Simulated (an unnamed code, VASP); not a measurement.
Two plane-wave programs on GaSb

```
Ga Sb
1.0
     0.01581    3.07064    3.04259
     3.07064    0.01581    3.04259
     3.08645    3.08645    0.00000
Ga Sb
1 1
Cartesian
  0.0000 0.0000 0.0047
  1.5432 1.5432 1.5166
```

Alike in both runs: task single point; functional PBEsol; k mesh 10 × 10 × 10; occupations gaussian, width 0.01 eV; no spin polarisation.

|  | VASP | unnamed code |
| --- | --- | --- |
| version | VASP 6.6.1 | unnamed code |
| potentials or method | VASP PAW PBE potentials, release 64 (Ga_d, Sb) | scalar-relativistic, plane waves, PAW |
| plane-wave cutoff (eV) | 500 | 600 |
| valence electrons in the cell | 18 | 28 |

```tsv
	VASP	unnamed code	unnamed code less VASP
gap on the k mesh at the Fermi level (eV)	0.02	0.02	-0.001
least direct gap on the mesh (eV)	0.02	0.02	-0.001
pressure (GPa)	-0.2	-0.3	-0.08
traceless stress, the component that is largest in VASP (GPa)	-0.39	-0.39	-0.001
```

VASP's potentials were made for PBE, not for PBEsol, and the unnamed code warns of the same on its side. The functional is the same, so the differences come from potentials, cutoffs and numerics. VASP's potentials hold 18 valence electrons a cell and the unnamed code's 28, so a difference there can come from the potentials and not from the codes.

Neither program's run includes spin-orbit coupling.

Time and hardware:

|  | VASP | unnamed code |
| --- | --- | --- |
| wall time | not given | 8.5 s |
| run on | 1 core | 3 threads |
| processor | Intel Xeon 8259CL | Intel Xeon at 2.3 GHz |
| launch command | `mpirun -np 1 vasp_std > vasp.out` | `dft run input.yaml --threads 3 --pin off --max-ram 6144MiB --backend cpu --events-out ev --progress --plain --runs-dir out` |

Each time is that of a single run on a host shared with other jobs, which can slow it. A time includes anything else that the run computed. The unnamed code was a development build. These times show the scale of the cost.
